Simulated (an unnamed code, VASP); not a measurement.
One calculation of SiO2, two programs

```
CELL_PARAMETERS angstrom
4.31476 0.00000 0.00000
0.00000 4.31476 0.00000
0.00000 0.00000 2.38908
ATOMIC_POSITIONS crystal
Si 0.50000 0.50000 0.50000
Si 0.00000 0.00000 0.00000
O 0.69443 0.69443 0.00000
O 0.19443 0.80557 0.50000
O 0.30557 0.30557 0.00000
O 0.80557 0.19443 0.50000
```

Alike in both runs: task single point; functional LDA; k mesh 6 × 6 × 10; occupations gaussian, width 0.05 eV; no spin polarisation.

```csv
,VASP,unnamed code
version,VASP 6.6.1,unnamed code
potentials or method,"VASP PAW LDA potentials, release 64 (Si, O_h)","scalar-relativistic, plane waves, PAW"
plane-wave cutoff (eV),1340,520
valence electrons in the cell,32,32
```

|  | VASP | unnamed code | unnamed code less VASP |
| --- | --- | --- | --- |
| gap on the k mesh at the Fermi level (eV) | 6.43 | 6.42 | -0.007 |
| least direct gap on the mesh (eV) | 6.43 | 6.42 | -0.007 |
| pressure (GPa) | 24.6 | 24.0 | -0.65 |
| traceless stress, the component that is largest in VASP (GPa) | 62.25 | 61.81 | -0.447 |
| rms of the force components (eV/Å) | 0.218 | 0.241 | +0.0232 |

The unnamed code warns that its potentials were made for another functional, while VASP's fit it. LDA's correlation is that of Perdew and Zunger in VASP and of Perdew and Wang (1992) in the unnamed code. Atom by atom the forces differ by 0.023 eV/Å (rms over components).

Time and hardware:

|  | VASP | unnamed code |
| --- | --- | --- |
| wall time | not given | 5.1 s |
| run on | 1 core | 2 threads |
| processor | AMD EPYC 7571 | Arm Neoverse N1 |
| launch command | `mpirun -np 1 vasp_std > vasp.out` | `dft run input.yaml --threads 2 --pin off --max-ram 4096MiB --backend cpu --events-out ev --progress --plain --runs-dir out` |

Each run was timed once on a shared host, so it is rough. A run may also have computed things that aren't shown. The unnamed code was a development build. These times show the scale of the cost.
